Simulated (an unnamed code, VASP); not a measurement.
Two plane-wave programs on Si

```
Si
1.0
     2.76389    0.00000    0.00000
     0.00000    2.76389    0.00000
     0.00000    0.00000    2.76389
Si
1
Cartesian
  0.0000 0.0000 0.0000
```

Alike in both runs: task relaxation of cell and atoms; functional r2SCAN; k mesh 6 × 6 × 6; occupations gaussian, width 0.1 eV; no spin polarisation.

```csv
,VASP,unnamed code
version,VASP 6.6.1,unnamed code
potentials or method,"VASP PAW PBE potentials, release 64 (Si), cutoff 550 eV","scalar-relativistic, plane waves, PAW"
valence electrons in the cell,4,4
```

The unnamed code gave:

| Quantity | Value |
| --- | --- |
| gap on the k mesh at the Fermi level, each at its own relaxed structure (eV) | none |
| relaxed volume (Å³/atom) | 16.01 |
| relaxed cell length with the largest relative difference (Å) | 2.520 |

Question: What did VASP give for the same quantities?

Answer: gap on the k mesh at the Fermi level, each at its own relaxed structure (eV): none; relaxed volume (Å³/atom): 15.99; relaxed cell length with the largest relative difference (Å): 2.519.

VASP's potentials were made for PBE, not for r2SCAN. A gap of «none» marks a metal or a gap that the smearing closes.

The k mesh is coarse, so the values compare programs but aren't converged. Noted on VASP's run: the volume moved by over 15 %.
